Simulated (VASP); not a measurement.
# FeS2 (Pnnm) in VASP: a series of runs, part 2 of 2

VASP 6.6.1.

**3. Relaxation of cell and atoms, revPBE, collinear spin, ferromagnetic start**

Input file INCAR:

```
SYSTEM = FeS2
PREC = Accurate ; ENCUT = 600
EDIFF = 1E-7 ; ISMEAR = -1
SIGMA = 0.05 ; LREAL = .FALSE.
LASPH = .TRUE. ; NELM = 200
ALGO = Normal ; ISIF = 3
LWAVE = .FALSE. ; LCHARG = .FALSE.
ISPIN = 2 ; MAGMOM = 3 3 0 0 0 0
LORBIT = 11 ; LMAXMIX = 4
GGA = RE ; IBRION = 2
NSW = 60 ; EDIFFG = -0.01
GGA_COMPAT = .FALSE. ; NELMIN = 4
KPAR = 4
```

Input file KPOINTS:

```
Automatic mesh
0
G
  6 5 8
  0 0 0
```

Input file POSCAR:

```
FeS2
1.0
    4.4400000000      0.0000000000      0.0000000000
    0.0000000000      5.3900000000      0.0000000000
    0.0000000000      0.0000000000      3.3700000000
Fe S
2 4
Direct
    0.5000000000      0.5000000000      0.5000000000
    0.0000000000      0.0000000000      0.0000000000
    0.7030000000      0.1250000000      0.5000000000
    0.7970000000      0.6250000000      0.0000000000
    0.2970000000      0.8750000000      0.5000000000
    0.2030000000      0.3750000000      0.0000000000
```

Potentials or basis: VASP PAW PBE potentials, release 64 (Fe, S).

The run is started by

```console
$ cat potpaw_PBE.64/Fe/POTCAR potpaw_PBE.64/S/POTCAR > POTCAR
$ mpirun -np 4 vasp_std > vasp.out
```

OUTCAR:

```text
SYSTEM = FeS2
   PREC = Accurate
   ENCUT = 600
   EDIFF = 1E-7
   ISMEAR = -1
   LREAL = .FALSE.
   LASPH = .TRUE.
   NELM = 200
   ISIF = 3
   ISPIN = 2
   LORBIT = 11
   GGA = RE
   IBRION = 2
   NSW = 60
   EDIFFG = -0.01
   NELMIN = 4

 ion  position               nearest neighbor table
   1  0.500  0.500  0.500-   3 2.21   5 2.21   4 2.24   6 2.24   4 2.24   6 2.24
   2  0.000  0.000  0.000-   4 2.21   6 2.21   5 2.24   3 2.24   3 2.24   5 2.24
   3  0.703  0.125  0.500-   1 2.21   2 2.24   2 2.24   5 2.25
   4  0.797  0.625  0.000-   2 2.21   1 2.24   1 2.24   6 2.25
   5  0.297  0.875  0.500-   1 2.21   2 2.24   2 2.24   3 2.25
   6  0.203  0.375  0.000-   2 2.21   1 2.24   1 2.24   4 2.25

  LATTYP: Found a simple orthorhombic cell.
 ALAT       =     3.3700000000
 B/A-ratio  =     1.3175074184
 C/A-ratio  =     1.5994065282

  Lattice vectors:

[... 395 lines left out ...]
      1      -8.9953      1.00000
      2      -6.7005      1.00000
      3      -4.8610      1.00000
      4      -4.1738      1.00000
      5       0.1012      1.00000
      6       1.6204      1.00000
[... 709 lines left out ...]
     26      10.5445      0.00000
     27      13.9127      0.00000

 [... further k-points ...]

 spin component 2

 k-point     1 :       0.0000    0.0000    0.0000
  band No.  band energies     occupation
      1      -8.9953      1.00000
      2      -6.7005      1.00000
      3      -4.8610      1.00000
      4      -4.1738      1.00000
      5       0.1012      1.00000
      6       1.6204      1.00000
[... 744 lines left out ...]
  FREE ENERGIE OF THE ION-ELECTRON SYSTEM (eV)
  ---------------------------------------------------
  free  energy   TOTEN  =       -33.7717480897 eV

  energy  without entropy=      -33.7717272262  energy(sigma->0) =      -33.77173766

 reached required accuracy - stopping structural energy minimisation

 total charge

# of ion       s       p       d       tot
------------------------------------------
    1        0.429   0.635   6.479   7.543
    2        0.429   0.635   6.479   7.543
    3        1.349   2.296   0.000   3.645
    4        1.349   2.296   0.000   3.645
    5        1.349   2.296   0.000   3.645
    6        1.349   2.296   0.000   3.645
--------------------------------------------------
tot          6.254  10.454  12.958  29.666

 magnetization (x)

# of ion       s       p       d       tot
------------------------------------------
    1       -0.000  -0.000  -0.000  -0.000
    2       -0.000  -0.000  -0.000  -0.000
    3       -0.000   0.000   0.000   0.000
    4       -0.000   0.000   0.000   0.000
    5       -0.000   0.000   0.000   0.000
    6       -0.000   0.000   0.000   0.000
--------------------------------------------------
tot         -0.000   0.000  -0.000  -0.000
```

Wall time 3.5 min (4 MPI ranks of Intel Xeon 6975P-C (Granite Rapids), shared host); peak memory 0.4 GiB.

What came out:

```
Free energy                                           : -33.7717 eV
Relaxed volume                                        : 13.79 Å³/atom
Relaxed cell                                          : a = 4.462 Å, b = 5.440 Å, c = 3.408 Å, α = 90.00°, β = 90.00°, γ = 90.00°
Space group after relaxing (to 0.1 Å)                 : Pnnm (No. 58)
Energy gained by relaxing                             : 4.6 meV/atom
Ionic steps                                           : 5
Pressure after relaxing                               : 0.0 GPa
Largest force after relaxing                          : 0.008 eV/Å
Band gap on the k mesh                                : 0.90 eV (least direct gap 1.14 eV)
Net moment                                            : 0.00 μB per cell
Valence electrons inside the program's atomic spheres : Fe 7.54; S 3.65
```

Forces in eV/Å, atoms in the order of the input:
```
Fe   0.000  0.000  0.000
Fe   0.000  0.000  0.000
S    0.002  0.008  0.000
S   -0.002  0.008  0.000
S   -0.002 -0.008  0.000
S    0.002 -0.008  0.000
```

The path:
```
step  energy change (eV)  largest force (eV/Å)  pressure (GPa)  volume (Å³)
   1              0.0000                0.1383            3.82        80.65
   2             -0.0114                0.0700           -2.81        84.44
   3             -0.0264                0.0911           -0.12        82.77
   4             -0.0277                0.0307           -0.03        82.74
   5             -0.0279                0.0081            0.02        82.72
```

Final structure:
```
CELL_PARAMETERS angstrom
4.46246 0.00000 0.00000
0.00000 5.43998 0.00000
0.00000 0.00000 3.40768
ATOMIC_POSITIONS crystal
Fe 0.50000 0.50000 0.50000
Fe 0.00000 0.00000 0.00000
S 0.70446 0.12355 0.50000
S 0.79554 0.62355 0.00000
S 0.29554 0.87645 0.50000
S 0.20446 0.37645 0.00000
```

Caveat: the moments typed at the start vanished in this run; the PAW data sets were made with another functional, which shifts forces and pressure a little. revPBE gaps usually lie below the measured ones, often by a third to a half.
